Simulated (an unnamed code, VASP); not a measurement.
**BeS: VASP beside the unnamed code**

```
Be S
1.0
     0.00000    2.42500    2.42500
     2.42500    0.00000    2.42500
     2.42500    2.42500    0.00000
Be S
1 1
Direct
  0.00000 0.00000 0.00000
  0.75749 0.75641 0.75171
```

Change from the starting cell: one atom moved.

Alike in both runs: task single point; functional PBE; k mesh 8 × 8 × 8; occupations gaussian, width 0.02 eV; no spin polarisation.

```csv
,VASP,unnamed code
version,VASP 6.6.1,unnamed code
potentials or method,"VASP PAW PBE potentials, release 64 (Be, S), cutoff 600 eV","scalar-relativistic, plane waves, PAW"
valence electrons in the cell,8,8
```

|  | VASP | unnamed code | unnamed code less VASP |
| --- | --- | --- | --- |
| gap on the k mesh at the Fermi level (eV) | 2.99 | 2.99 | -0.002 |
| least direct gap on the mesh (eV) | 5.51 | 5.49 | -0.019 |
| pressure (GPa) | 1.7 | 1.7 | -0.04 |
| traceless stress, the component that is largest in VASP (GPa) | 0.90 | 0.90 | -0.003 |
| rms of the force components (eV/Å) | 0.236 | 0.237 | +0.0007 |

Atom by atom the forces differ by 0.001 eV/Å (rms over components). With one functional, cell and mesh, what is left measures potentials, basis and numerics.

Run times:

- unnamed code: 9.5 s of wall time on 1 thread (processor not recorded), started by `dft run input.yaml --threads 1 --pin off --max-ram 1331MiB --backend cpu --events-out ev --progress --plain --runs-dir out`.

Each time is that of a single run on a shared host, so it is rough. A run may also have computed things that aren't shown. The unnamed code was a development build. These times show the scale of the cost.
